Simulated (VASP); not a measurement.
# TiO2 (I4_1/amd) in VASP: notebook

TiO2 is run at these levels: r2SCAN+rVV10; tasks: single point.

All numbers are computed with VASP 6.6.1; they aren't measurements. Logs are shortened: lines on timing, memory, paths and dates and some standing lists are left out, and cuts for length are marked.

## (1) The cell of the first run

The structure is tetragonal, space group I4_1/amd (No. 141). The conventional cell has a = 3.775 Å, b = 3.775 Å, c = 9.537 Å, α = 90.00°, β = 90.00°, γ = 90.00°. Within 2.6 Å of Ti (site symmetry -4m2) lie 6 O at 1.93 to 1.98 Å. O (site symmetry 2mm) has 3 Ti at 1.93 to 1.98 Å and 2 O at 2.46 Å within 2.6 Å.

## (2) Single point, r2SCAN+rVV10

POSCAR

```
TiO2
1.0
   -1.8876819874      1.8876819874      4.7685283427
    1.8876819874     -1.8876819874      4.7685283427
    1.8876819874      1.8876819874     -4.7685283427
Ti O
2 4
Direct
    0.0000000000      0.0000000000      0.0000000000
    0.7500000000      0.2500000000      0.5000000000
    0.2079497060      0.2079497060      0.0000000000
    0.9579497060      0.4579497060      0.5000000000
    0.5420502940      0.0420502940      0.5000000000
    0.7920502940      0.7920502940      0.0000000000
```

INCAR.step1

```
  ALGO = Normal
  EDIFF = 1E-5
  ENCUT = 660
  GGA = PE
  GGA_COMPAT = F
  ISMEAR = 0
  LASPH = T
  LCHARG = F
  LREAL = F
  LWAVE = T
  NBANDS = 33
  NELM = 120
  PREC = Accurate
  SIGMA = 0.02
```

INCAR.step2

```
  ALGO = Normal
  BPARAM = 11.95
  CPARAM = 0.0093
  EDIFF = 1E-6
  ENCUT = 660
  GGA_COMPAT = F
  ISIF = 2
  ISMEAR = 0
  ISTART = 1
  IVDW_NL = 2
  LASPH = T
  LCHARG = F
  LMIXTAU = T
  LREAL = F
  LUSE_VDW = T
  LWAVE = F
  METAGGA = R2SCAN
  NBANDS = 33
  NELM = 120
  PREC = Accurate
  SIGMA = 0.02
```

KPOINTS

```
k-points
0
Gamma
  8 8 8
```

Potentials or basis: VASP PAW PBE potentials, release 64 (Ti_sv, O).

Started as:

```sh
> cat potpaw_PBE.64/Ti_sv/POTCAR potpaw_PBE.64/O/POTCAR > POTCAR
> cp INCAR.step1 INCAR
> mpirun -np 1 vasp_std > vasp.out
> cp INCAR.step2 INCAR
> mpirun -np 1 vasp_std > vasp.out
```

OUTCAR:

```text
BPARAM = 11.95
   EDIFF = 1E-6
   ENCUT = 660
   ISIF = 2
   ISMEAR = 0
   ISTART = 1
   IVDW_NL = 2
   LASPH = T
   LREAL = F
   METAGGA = R2SCAN
   NELM = 120
   PREC = Accurate

 ion  position               nearest neighbor table
   1  0.000  0.000  0.000-   4 1.93   5 1.93   5 1.93   4 1.93   3 1.98   6 1.98
   2  0.750  0.250  0.500-   3 1.93   6 1.93   6 1.93   3 1.93   4 1.98   5 1.98
   3  0.208  0.208  0.000-   2 1.93   2 1.93   1 1.98
   4  0.958  0.458  0.500-   1 1.93   1 1.93   2 1.98
   5  0.542  0.042  0.500-   1 1.93   1 1.93   2 1.98
   6  0.792  0.792  0.000-   2 1.93   2 1.93   1 1.98

  LATTYP: Found a body centered tetragonal cell.
 ALAT       =     3.7753639748
 C/A-ratio  =     2.5261290697

  Lattice vectors:

 A1 = (  -1.8876819874,   1.8876819874,   4.7685283427)
 A2 = (   1.8876819874,  -1.8876819874,   4.7685283427)
 A3 = (   1.8876819874,   1.8876819874,  -4.7685283427)

Analysis of symmetry for initial positions (statically):
=====================================================================
 Subroutine PRICEL returns:
 Original cell was already a primitive cell.

 Routine SETGRP: Setting up the symmetry group for a
 body centered tetragonal supercell.

 Subroutine GETGRP returns: Found 16 space group operations
 (whereof  8 operations were pure point group operations)
 out of a pool of 16 trial point group operations.

The static configuration has the point symmetry D_2d.
 The point group associated with its full space group is D_4h.

Analysis of symmetry for dynamics (positions and initial velocities):
=====================================================================
 Subroutine PRICEL returns:
 Original cell was already a primitive cell.

 Routine SETGRP: Setting up the symmetry group for a
 body centered tetragonal supercell.

 Subroutine GETGRP returns: Found 16 space group operations
 (whereof  8 operations were pure point group operations)
 out of a pool of 16 trial point group operations.

The dynamic configuration has the point symmetry D_2d.
 The point group associated with its full space group is D_4h.

 Subroutine INISYM returns: Found 16 space group operations
 (whereof  8 operations are pure point group operations),
 and found     1 'primitive' translations

[... 101 lines left out ...]
   NELM   =    120;   NELMIN=  2; NELMDL=  0     # of ELM steps
   EDIFF  = 0.1E-05   stopping-criterion for ELM
   LREAL  =      F    real-space projection
   EDIFFG = 0.1E-04   stopping-criterion for IOM
   NSW    =      0    number of steps for IOM
   IBRION =     -1    ionic relax: 0-MD 1-quasi-New 2-CG
   NFREE  =      0    steps in history (QN), initial steepest desc. (CG)
   ISIF   =      2    stress and relaxation
   ISYM   =      2    0-nonsym 1-usesym 2-fastsym
   POTIM  = 0.5000    time-step for ionic-motion
   TEBEG  =    0.0;   TEEND  =   0.0 temperature during run
   PSTRESS=    0.0 pullay stress
   NELECT =      48.0000    total number of electrons
   NUPDOWN=      -1.0000    fix difference up-down
   EMIN   =  10.00;   EMAX   =-10.00  energy-range for DOS
   EFERMI =   0.00;   METHOD = LEGACY
   ISMEAR =     0;   SIGMA  =   0.02  broadening in eV -4-tet -1-fermi 0-gaus
   EFERMI_NEDOS =   21; number of points for ismear=-14 and -15
   IALGO  =     38    algorithm
   IMIX   =      4    mixing-type and parameters
     AMIX     =   0.40;   BMIX     =  1.00
     AMIX_MAG =   1.60;   BMIX_MAG =  1.00
  volume/ion in A,a.u.               =      11.33        76.44
  Fermi-wavevector in a.u.,A,eV,Ry     =   1.457878  2.754990 28.917942  2.125409
  Thomas-Fermi vector in A             =   2.574628
   LORBIT       =      0    0 simple, 1 ext, 2 COOP (PROOUT), +10 PAW based schemes
   METAGGA = R2SCAN    functional components
   LHFCALC =     F    Hartree Fock is set to
   AEXX    =    0.0000 exact exchange contribution
   IVDW_NL    =     2    kernel type
   BPARAM     =11.9500
   IVDW    =     0    specifies the selected vdW correction
   LEPSILON=     F    determine dielectric tensor
   LRPA    =     F    only Hartree local field effects (RPA)
 non-spin polarized calculation
 Gauss-broadening in eV      SIGMA  =   0.02
  energy-cutoff  :      660.00
  volume of cell :       67.97
 maximum number of plane-waves:      2639
 NGX is ok and might be reduce to    48
   NGX = 23   NGY = 23   NGZ = 23

 number of electron      47.9999997 magnetization

 Free energy of the ion-electron system (eV)
  ---------------------------------------------------
  ext. energy  EPLUGINS =         0.00000000
  ---------------------------------------------------
  free energy    TOTEN  =       -68.58111306 eV

  energy without entropy =      -68.58111306  energy(sigma->0) =      -68.58111306

 E-fermi :   3.2091     XC(G=0): -11.5592

 val. band max:        3.0261793054   @ k =  -0.3750   0.3750   0.0000
 cond. band min:       5.6065206428   @ k =   0.0000   0.0000   0.0000
 fundamental gap:      2.5803413374
 Fermi energy:         3.2090898647

 k-point     1 :       0.0000    0.0000    0.0000
  band No.  band energies     occupation
      1     -55.4951      2.00000
      2     -55.4336      2.00000
      3     -30.9240      2.00000
      4     -30.6708      2.00000
      5     -30.6708      2.00000
      6     -30.5990      2.00000
[... 853 lines left out ...]
     32      10.1375      0.00000
     33      10.7685      0.00000

 [... further k-points ...]

------------------------ aborting loop because EDIFF is reached ----------------------------------------

  FORCE on cell =-STRESS in cart. coord.  units (eV):
  Direction    XX          YY          ZZ          XY          YZ          ZX
  --------------------------------------------------------------------------------------
  -------------------------------------------------------------------------------------
  Total        0.4071948      0.4071948      0.3191654      0.0000000      0.0000000      0.0000000
  in kB        9.5986643      9.5986643      7.5235772      0.0000000      0.0000000      0.0000000
  external PRESSURE =       8.9069686 kB  Pullay stress =       0.0000000 kB

 VOLUME and BASIS-vectors are now :
 -----------------------------------------------------------------------------
  energy-cutoff  :      660.00
  volume of cell :       67.97
      direct lattice vectors                 reciprocal lattice vectors
    -1.887681987  1.887681987  4.768528343     0.000000000  0.264875124  0.104854153
     1.887681987 -1.887681987  4.768528343     0.264875124  0.000000000  0.104854153
     1.887681987  1.887681987 -4.768528343     0.264875124  0.264875124  0.000000000

 POSITION                                       TOTAL-FORCE (eV/Angst)
 -----------------------------------------------------------------------------------
      0.00000      0.00000      0.00000         0.000000      0.000000      0.000000
     -0.00000      1.88768      2.38426         0.000000      0.000000      0.000000
      0.00000      0.00000      1.98323        -0.000000     -0.000000      0.029948
      0.00000      1.88768      4.36749        -0.000000     -0.000000      0.029948
     -0.00000      1.88768      0.40104        -0.000000     -0.000000     -0.029948
      0.00000      0.00000      7.55383         0.000000      0.000000     -0.029948
 -----------------------------------------------------------------------------------
    total drift:                                0.000000      0.000000     -0.000000

  FREE ENERGIE OF THE ION-ELECTRON SYSTEM (eV)
  ---------------------------------------------------
  free  energy   TOTEN  =       -68.5811130616 eV

  energy  without entropy=      -68.5811130616  energy(sigma->0) =      -68.58111306
```

OUTCAR.step1:

```text
EDIFF = 1E-5
   ENCUT = 660
   GGA = PE
   ISMEAR = 0
[... 1104 lines left out ...]
      0.00000      0.00000      1.98323         0.000000     -0.000000      0.096495
      0.00000      1.88768      4.36749        -0.000000      0.000000      0.096495
     -0.00000      1.88768      0.40104        -0.000000      0.000000     -0.096495
      0.00000      0.00000      7.55383         0.000000     -0.000000     -0.096495
 -----------------------------------------------------------------------------------
    total drift:                                0.000000      0.000000     -0.000000

  FREE ENERGIE OF THE ION-ELECTRON SYSTEM (eV)
  ---------------------------------------------------
  free  energy   TOTEN  =       -53.8371228729 eV

  energy  without entropy=      -53.8371228729  energy(sigma->0) =      -53.83712287
```

OSZICAR.step1:

```text
N       E                     dE             d eps       ncg     rms          rms(c)
DAV:   1     0.727322792393E+03    0.72732E+03   -0.27876E+04  3894   0.199E+03
DAV:   2     0.457219750484E+02   -0.68160E+03   -0.63107E+03  4183   0.557E+02
DAV:   3    -0.648958593740E+02   -0.11062E+03   -0.10807E+03  5260   0.206E+02
DAV:   4    -0.707937557382E+02   -0.58979E+01   -0.58840E+01  5985   0.468E+01
DAV:   5    -0.710018705991E+02   -0.20811E+00   -0.20807E+00  5054   0.710E+00    0.323E+01
DAV:   6    -0.539561054579E+02    0.17046E+02   -0.78406E+01  5497   0.892E+01    0.109E+01
DAV:   7    -0.540462683112E+02   -0.90163E-01   -0.14518E+01  5108   0.323E+01    0.956E+00
DAV:   8    -0.538828369878E+02    0.16343E+00   -0.51597E-01  5160   0.652E+00    0.648E+00
DAV:   9    -0.538894192455E+02   -0.65823E-02   -0.76209E-01  5400   0.977E+00    0.224E+00
DAV:  10    -0.538473475007E+02    0.42072E-01   -0.31433E-01  5253   0.576E+00    0.924E-01
DAV:  11    -0.538376302623E+02    0.97172E-02   -0.41007E-02  5369   0.136E+00    0.397E-01
DAV:  12    -0.538373846937E+02    0.24557E-03   -0.43555E-03  4852   0.800E-01    0.131E-01
DAV:  13    -0.538371317798E+02    0.25291E-03   -0.10159E-03  5384   0.359E-01    0.292E-02
DAV:  14    -0.538371226503E+02    0.91295E-05   -0.10493E-04  4990   0.805E-02    0.118E-02
DAV:  15    -0.538371228729E+02   -0.22266E-06   -0.71841E-06  2961   0.289E-02
   1 F= -.53837123E+02 E0= -.53837123E+02  d E =-.125652E-13
```

Wall time 53 min (1 thread of AMD EPYC 9755, shared host); peak memory 0.79 GiB.

Results:

| Property | Result |
| --- | --- |
| Free energy | -68.5811 eV |
| Pressure | 0.9 GPa |
| Largest force | 0.030 eV/Å |
| Band gap on the k mesh | 2.58 eV (least direct gap 2.90 eV) |

Forces on the atoms (eV/Å):
```
Ti   0.000  0.000  0.000
Ti   0.000  0.000  0.000
O    0.000  0.000  0.030
O    0.000  0.000  0.030
O    0.000  0.000 -0.030
O    0.000  0.000 -0.030
```

Caveat: the PAW data sets were made with another functional, which shifts forces and pressure a little.

## (3) Single point, r2SCAN+rVV10

POSCAR is that of step 2.

INCAR.step1

```
SYSTEM = TiO2
PREC = Accurate
ENCUT = 660
ISMEAR = 0
SIGMA = 0.02
LREAL = .False.
LASPH = .True.
NELM = 120
NBANDS = 33
GGA = PE
ALGO = Normal
EDIFF = 1E-5
LWAVE = .True.
LCHARG = .False.
GGA_COMPAT = .False.
```

INCAR.step2

```
SYSTEM = TiO2
PREC = Accurate
ENCUT = 660
EDIFF = 1E-6
ISMEAR = 0
SIGMA = 0.02
LREAL = .False.
LASPH = .True.
NELM = 120
ALGO = Normal
ISIF = 2
LWAVE = .False.
LCHARG = .False.
METAGGA = R2SCAN
LMIXTAU = .True.
LUSE_VDW = .True.
IVDW_NL = 2
BPARAM = 11.95
CPARAM = 0.0093
NBANDS = 33
ISTART = 1
GGA_COMPAT = .False.
```

KPOINTS

```
Automatic mesh
0
Gamma
  8 8 8
  0 0 0
```

Potentials or basis: VASP PAW PBE potentials, release 64 (Ti_sv, O).

Started as:

```sh
> cat potpaw_PBE.64/Ti_sv/POTCAR potpaw_PBE.64/O/POTCAR > POTCAR
> cp INCAR.step1 INCAR
> mpirun -np 1 vasp_std > vasp.out
> cp INCAR.step2 INCAR
> mpirun -np 1 vasp_std > vasp.out
```

Wall time 48 min (1 thread of AMD EPYC 9755, shared host); peak memory 0.78 GiB.

The run converged. Its results:

| Quantity | Value |
| --- | --- |
| Free energy | -68.5811 eV |
| Pressure | 0.9 GPa |
| Largest force | 0.030 eV/Å |
| Band gap on the k mesh | 2.58 eV (least direct gap 2.90 eV) |

Forces in eV/Å, atoms in the order of the input:
```
Ti   0.000  0.000  0.000
Ti   0.000  0.000  0.000
O    0.000  0.000  0.030
O    0.000  0.000  0.030
O    0.000  0.000 -0.030
O    0.000  0.000 -0.030
```

Stress tensor (GPa, compression positive):
```
0.96 0.00 0.00
0.00 0.96 0.00
0.00 0.00 0.75
```

Levels at points of the mesh, in eV from the valence-band top:
```csv
k point,band 21,band 22,band 23,band 24,band 25,band 26,band 27,band 28
"(0.00, 0.00, 0.00)",-0.76,-0.76,-0.46,-0.46,2.58,3.32,4.48,4.48
"(0.50, 0.00, 0.00)",-1.95,-0.96,-0.85,-0.65,3.72,4.01,4.04,4.12
"(0.50, 0.50, 0.00)",-2.09,-2.09,0.00,0.00,3.81,3.81,4.27,4.27
"(0.50, 0.50, 0.50)",-1.28,-1.28,-0.10,-0.10,2.94,2.94,4.27,4.27
```

Caveat: the PAW data sets were made with another functional, which shifts forces and pressure a little. A k mesh can miss the band edges.
